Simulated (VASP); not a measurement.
# Hg3BiO3 (P4/mmm) in VASP: single point with PBE

Aim: the single point of Hg3BiO3 with PBE.

All numbers are computed with VASP 6.6.1; they aren't measurements. Logs are shortened: lines on timing, memory, paths and dates and some standing lists are left out, and cuts for length are marked.

### Step 1. The cell of the first run

It takes space group P4/mmm (No. 123, tetragonal). The conventional cell has a = 3.474 Å, b = 3.474 Å, c = 10.035 Å, α = 90.00°, β = 90.00°, γ = 90.00°. Within 3.2 Å of Hg (site symmetry 4mm) lie 5 O at 2.46 to 2.52 Å. Hg (site symmetry 4/mmm) has 6 O at 2.46 Å within 3.2 Å. Within 3.6 Å of Bi (site symmetry 4/mmm) lie 2 O at 2.55 Å and 4 Bi at 3.47 Å and 8 Hg at 3.50 Å. Within 3.2 Å of O (site symmetry 4mm) lie 5 Hg at 2.46 Å and 1 Bi at 2.55 Å. O (site symmetry 4/mmm) has 6 Hg at 2.46 to 2.52 Å within 3.2 Å.

The cell was generated, and may not be a known phase.

### Step 2. Single point, PBE

Input file INCAR:

```
SYSTEM = Hg3BiO3
PREC = Accurate
ENCUT = 600
EDIFF = 1E-6
ISMEAR = 0
SIGMA = 0.15
LREAL = .FALSE.
LASPH = .TRUE.
NELM = 120
ALGO = Normal
ISIF = 2
LWAVE = .FALSE.
LCHARG = .TRUE.
GGA = PE
LELF = .TRUE.
LVHAR = .TRUE.
NBANDS = 44
GGA_COMPAT = .FALSE.
```

Input file KPOINTS:

```
Automatic mesh
0
G
  3 3 2
  0 0 0
```

Input file POSCAR:

```
Hg3BiO3
1.0
    3.4743532305      0.0000000000      0.0000000000
    0.0000000000      3.4743532305      0.0000000000
    0.0000000000      0.0000000000     10.0345343449
Hg Bi O
3 1 3
Direct
    0.5000000000      0.5000000000      0.2510931801
    0.5000000000      0.5000000000      0.7489068199
    0.0000000000      0.0000000000      0.0000000000
    0.0000000000      0.0000000000      0.5000000000
    0.0000000000      0.0000000000      0.2453871385
    0.0000000000      0.0000000000      0.7546128615
    0.5000000000      0.5000000000      0.0000000000
```

Potentials or basis: VASP PAW PBE potentials, release 64 (Hg, Bi_d, O).

Run with:

```bash
$ cat potpaw_PBE.64/Hg/POTCAR potpaw_PBE.64/Bi_d/POTCAR potpaw_PBE.64/O/POTCAR > POTCAR
$ mpirun -np 1 vasp_std > vasp.out
```

OUTCAR:

```text
SYSTEM = Hg3BiO3
   PREC = Accurate
   ENCUT = 600
   EDIFF = 1E-6
   ISMEAR = 0
   LREAL = .FALSE.
   LASPH = .TRUE.
   NELM = 120
   ISIF = 2
   GGA = PE

 ion  position               nearest neighbor table
   1  0.500  0.500  0.251-   5 2.46   5 2.46   5 2.46   5 2.46   7 2.52   4 3.50   4 3.50   4 3.50
                             4 3.50   3 3.52   3 3.52   3 3.52   3 3.52
   2  0.500  0.500  0.749-   6 2.46   6 2.46   6 2.46   6 2.46   7 2.52   4 3.50   4 3.50   4 3.50
                             4 3.50   3 3.52   3 3.52   3 3.52   3 3.52
   3  0.000  0.000  0.000-   7 2.46   7 2.46   7 2.46   7 2.46   5 2.46   6 2.46   2 3.52   2 3.52
                             1 3.52   2 3.52   1 3.52   1 3.52   2 3.52   1 3.52
   4  0.000  0.000  0.500-   5 2.55   6 2.55   1 3.50   2 3.50   1 3.50   2 3.50   1 3.50   2 3.50
                             1 3.50   2 3.50
   5  0.000  0.000  0.245-   1 2.46   1 2.46   1 2.46   1 2.46   3 2.46   4 2.55
   6  0.000  0.000  0.755-   2 2.46   2 2.46   2 2.46   2 2.46   3 2.46   4 2.55
   7  0.500  0.500  0.000-   3 2.46   3 2.46   3 2.46   3 2.46   1 2.52   2 2.52

  LATTYP: Found a simple tetragonal cell.
 ALAT       =     3.4743532305
 C/A-ratio  =     2.8881733316

  Lattice vectors:

 A1 = (   3.4743532305,   0.0000000000,   0.0000000000)
 A2 = (   0.0000000000,   3.4743532305,   0.0000000000)
 A3 = (   0.0000000000,   0.0000000000,  10.0345343449)

Analysis of symmetry for initial positions (statically):
=====================================================================
 Subroutine PRICEL returns:
 Original cell was already a primitive cell.

 Routine SETGRP: Setting up the symmetry group for a
 simple tetragonal supercell.

 Subroutine GETGRP returns: Found 16 space group operations
 (whereof 16 operations were pure point group operations)
 out of a pool of 16 trial point group operations.

The static configuration has the point symmetry D_4h.

Analysis of symmetry for dynamics (positions and initial velocities):
=====================================================================
 Subroutine PRICEL returns:
 Original cell was already a primitive cell.

 Routine SETGRP: Setting up the symmetry group for a
 simple tetragonal supercell.

 Subroutine GETGRP returns: Found 16 space group operations
 (whereof 16 operations were pure point group operations)
 out of a pool of 16 trial point group operations.

The dynamic configuration has the point symmetry D_4h.

 Subroutine INISYM returns: Found 16 space group operations
 (whereof 16 operations are pure point group operations),
 and found     1 'primitive' translations

[... 92 lines left out ...]
   ISYM   =      2    0-nonsym 1-usesym 2-fastsym
   POTIM  = 0.5000    time-step for ionic-motion
   TEBEG  =    0.0;   TEEND  =   0.0 temperature during run
   PSTRESS=    0.0 pullay stress
   NELECT =      69.0000    total number of electrons
   NUPDOWN=      -1.0000    fix difference up-down
   EMIN   =  10.00;   EMAX   =-10.00  energy-range for DOS
   EFERMI =   0.00;   METHOD = LEGACY
   ISMEAR =     0;   SIGMA  =   0.15  broadening in eV -4-tet -1-fermi 0-gaus
   EFERMI_NEDOS =   21; number of points for ismear=-14 and -15
   IALGO  =     38    algorithm
   IMIX   =      4    mixing-type and parameters
     AMIX     =   0.40;   BMIX     =  1.00
     AMIX_MAG =   1.60;   BMIX_MAG =  1.00
  volume/ion in A,a.u.               =      17.30       116.77
  Fermi-wavevector in a.u.,A,eV,Ry     =   1.357093  2.564533 25.057853  1.841700
  Thomas-Fermi vector in A             =   2.484040
   LORBIT       =      0    0 simple, 1 ext, 2 COOP (PROOUT), +10 PAW based schemes
   GGA     = PE    functional components
   LHFCALC =     F    Hartree Fock is set to
   AEXX    =    0.0000 exact exchange contribution
   IVDW    =     0    specifies the selected vdW correction
   LEPSILON=     F    determine dielectric tensor
   LRPA    =     F    only Hartree local field effects (RPA)
 non-spin polarized calculation
 Gauss-broadening in eV      SIGMA  =   0.15
  energy-cutoff  :      600.00
  volume of cell :      121.13
 maximum number of plane-waves:      4064
 NGX is ok and might be reduce to    28
   NGX = 13   NGY = 13   NGZ = 41

 number of electron      68.9999989 magnetization

 Free energy of the ion-electron system (eV)
  ---------------------------------------------------
  ext. energy  EPLUGINS =         0.00000000
  ---------------------------------------------------
  free energy    TOTEN  =       -20.19393250 eV

  energy without entropy =      -20.17379449  energy(sigma->0) =      -20.18386350

 E-fermi :   3.6469     XC(G=0): -10.9800

 val. band max:        3.5253339419   @ k =   0.3333   0.3333   0.5000
 cond. band min:       4.2590996693   @ k =   0.3333   0.0000   0.0000
 fundamental gap:      0.7337657273
 Fermi energy:         3.6468675644

 k-point     1 :       0.0000    0.0000    0.0000
  band No.  band energies     occupation
      1     -18.4965      2.00000
      2     -18.3781      2.00000
      3     -18.3781      2.00000
      4     -18.3526      2.00000
      5     -18.1889      2.00000
      6     -14.1898      2.00000
[... 271 lines left out ...]
     43      11.2939      0.00000
     44      11.3930      0.00000

------------------------ aborting loop because EDIFF is reached ----------------------------------------

  FORCE on cell =-STRESS in cart. coord.  units (eV):
  Direction    XX          YY          ZZ          XY          YZ          ZX
  --------------------------------------------------------------------------------------
  -------------------------------------------------------------------------------------
  Total        0.5172602      0.5172602      0.8202939      0.0000000     -0.0000000      0.0000000
  in kB        6.8418643      6.8418643     10.8501287      0.0000000     -0.0000000      0.0000000
  external PRESSURE =       8.1779524 kB  Pullay stress =       0.0000000 kB

 VOLUME and BASIS-vectors are now :
 -----------------------------------------------------------------------------
  energy-cutoff  :      600.00
  volume of cell :      121.13
      direct lattice vectors                 reciprocal lattice vectors
     3.474353230  0.000000000  0.000000000     0.287823354  0.000000000  0.000000000
     0.000000000  3.474353230  0.000000000     0.000000000  0.287823354  0.000000000
     0.000000000  0.000000000 10.034534345     0.000000000  0.000000000  0.099655845

 POSITION                                       TOTAL-FORCE (eV/Angst)
 -----------------------------------------------------------------------------------
      1.73718      1.73718      2.51960         0.000000      0.000000      0.047826
      1.73718      1.73718      7.51493        -0.000000     -0.000000     -0.047826
      0.00000      0.00000      0.00000         0.000000      0.000000      0.000000
      0.00000      0.00000      5.01727         0.000000      0.000000      0.000000
      0.00000      0.00000      2.46235         0.000000      0.000000      0.002766
      0.00000      0.00000      7.57219         0.000000      0.000000     -0.002766
      1.73718      1.73718      0.00000         0.000000      0.000000      0.000000
 -----------------------------------------------------------------------------------
    total drift:                                0.000000      0.000000      0.000000

  FREE ENERGIE OF THE ION-ELECTRON SYSTEM (eV)
  ---------------------------------------------------
  free  energy   TOTEN  =       -20.1939325039 eV

  energy  without entropy=      -20.1737944890  energy(sigma->0) =      -20.18386350
```

OSZICAR:

```text
N       E                     dE             d eps       ncg     rms          rms(c)
DAV:   1     0.814392481567E+03    0.81439E+03   -0.37732E+04   528   0.188E+03
DAV:   2     0.690751854014E+02   -0.74532E+03   -0.71517E+03   536   0.508E+02
DAV:   3    -0.211902629447E+02   -0.90265E+02   -0.87079E+02   600   0.168E+02
DAV:   4    -0.255289145333E+02   -0.43387E+01   -0.42893E+01   568   0.382E+01
DAV:   5    -0.256267707033E+02   -0.97856E-01   -0.97747E-01   656   0.600E+00    0.180E+01
DAV:   6    -0.212522792056E+02    0.43745E+01   -0.28630E+01   820   0.460E+01    0.153E+01
DAV:   7    -0.203085704082E+02    0.94371E+00   -0.42881E+00   604   0.133E+01    0.927E+00
DAV:   8    -0.203134971140E+02   -0.49267E-02   -0.22581E+00   624   0.785E+00    0.278E+00
DAV:   9    -0.202085381264E+02    0.10496E+00   -0.29763E-01   616   0.361E+00    0.105E+00
DAV:  10    -0.201964296698E+02    0.12108E-01   -0.98546E-02   600   0.159E+00    0.460E-01
DAV:  11    -0.201942306727E+02    0.21990E-02   -0.99092E-03   644   0.573E-01    0.184E-01
DAV:  12    -0.201939020880E+02    0.32858E-03   -0.21096E-03   648   0.223E-01    0.794E-02
DAV:  13    -0.201939331059E+02   -0.31018E-04   -0.21833E-04   576   0.762E-02    0.194E-02
DAV:  14    -0.201939327412E+02    0.36476E-06   -0.17830E-05   700   0.303E-02    0.774E-03
DAV:  15    -0.201939325039E+02    0.23725E-06   -0.25691E-06   468   0.108E-02
   1 F= -.20193933E+02 E0= -.20183863E+02  d E =-.201380E-01
```

stdout:

```text
POSCAR found type information on POSCAR HgBiO
 POSCAR found :  3 types and       7 ions
 scaLAPACK will be used
 LDA part: xc-table for (Slater+PW92), standard interpolation
 POSCAR, INCAR and KPOINTS ok, starting setup
 FFT: planning ... GRIDC
 FFT: planning ... GRID_SOFT
 FFT: planning ... GRID
 WAVECAR not read
 entering main loop
```

Wall time 68 s (1 thread of Intel Xeon (Emerald Rapids), shared host); peak memory 0.25 GiB.

Results:

```yaml
Free_energy: -20.1939 eV
Pressure: 0.8 GPa
Largest_force: 0.048 eV/Å
Band_gap_on_the_k_mesh: zero (an odd number of electrons rules out a gap without spin polarisation)
```

Forces on the atoms (eV/Å):
```
Hg   0.000  0.000  0.048
Hg   0.000  0.000 -0.048
Hg   0.000  0.000  0.000
Bi   0.000  0.000  0.000
O    0.000  0.000  0.003
O    0.000  0.000 -0.003
O    0.000  0.000  0.000
```

Levels at points of the mesh, in eV from the Fermi level:
```csv
k point,band 31,band 32,band 33,band 34,band 35,band 36,band 37,band 38,band 39,band 40
"(0.00, 0.00, 0.00)",-2.62,-2.12,-2.12,-1.63,-0.73,0.68,3.44,3.81,3.81,6.09
"(0.00, 0.00, 0.50)",-2.67,-2.39,-2.12,-2.12,-0.24,0.65,2.88,3.81,3.81,5.70
```

Caveat: the k points lie up to 0.60 Å⁻¹ apart, too coarse for converged energies and pressures of a metal; spin-orbit coupling is left out, which moves the levels of the heavy elements; an odd number of electrons without spin polarisation forces a metal; a magnetic or distorted state may lie lower.

The gap in the log of VASP goes by the Fermi energy; the results here count the filled bands.